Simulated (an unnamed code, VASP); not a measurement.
Si2W: VASP beside the unnamed code

```
Si W
1.0
     2.95250    0.02268   -0.00064
     0.03763    5.10964    0.00565
    -0.00130    0.00753    5.85960
Si W
4 2
Cartesian
  1.4645 0.8772 3.9264
  0.0104 3.4207 3.9293
  0.0286 1.6968 1.9355
  1.5214 4.2627 1.9386
  -0.0002 -0.0002 0.0000
  1.4942 2.5735 5.8621
```

Change from the starting cell: cell x2, atoms moved at random (sigma 0.1 Å) and cell strained at random (1.5 %), then relaxed without symmetry.

Alike in both runs: functional PBE; k mesh 8 × 4 × 4; occupations gaussian, width 0.2 eV; no spin polarisation.

The unnamed code relaxed the structure, and its values are those at the end. VASP's run is a single point on that final structure, the one shown.

|  | VASP | unnamed code |
| --- | --- | --- |
| version | VASP 6.6.1 | unnamed code |
| potentials or method | VASP PAW PBE potentials, release 64 (Si, W_sv) | scalar-relativistic, plane waves, PAW |
| plane-wave cutoff (eV) | 520 | 420 |
| valence electrons in the cell | 44 | 44 |

```csv
,VASP,unnamed code,unnamed code less VASP
gap on the k mesh at the Fermi level (eV),none,none,-
pressure (GPa),0.1,0.0,-0.11
rms of the force components (eV/Å),0.010,0.004,-0.0066
```

A gap of «none» marks a metal or a gap that the smearing closes.

Neither program's run includes spin-orbit coupling.

Time and hardware:

|  | VASP | unnamed code |
| --- | --- | --- |
| wall time | not given | 237 s |
| run on | 1 core | 1 thread |
| processor | Intel Xeon 6975P-C (Granite Rapids) | Intel Xeon at 2.5 GHz (Skylake/Cascade Lake) |
| launch command | `mpirun -np 1 vasp_std > vasp.out` | `dft run input.yaml --threads 1 --pin off --max-ram 2560MiB --backend cpu --events-out ev --progress --plain --runs-dir out` |

Each run was timed once on a shared host, so it is rough. The unnamed code's time covers its whole relaxation, of 8 steps. The unnamed code was a development build. These times show the scale of the cost.
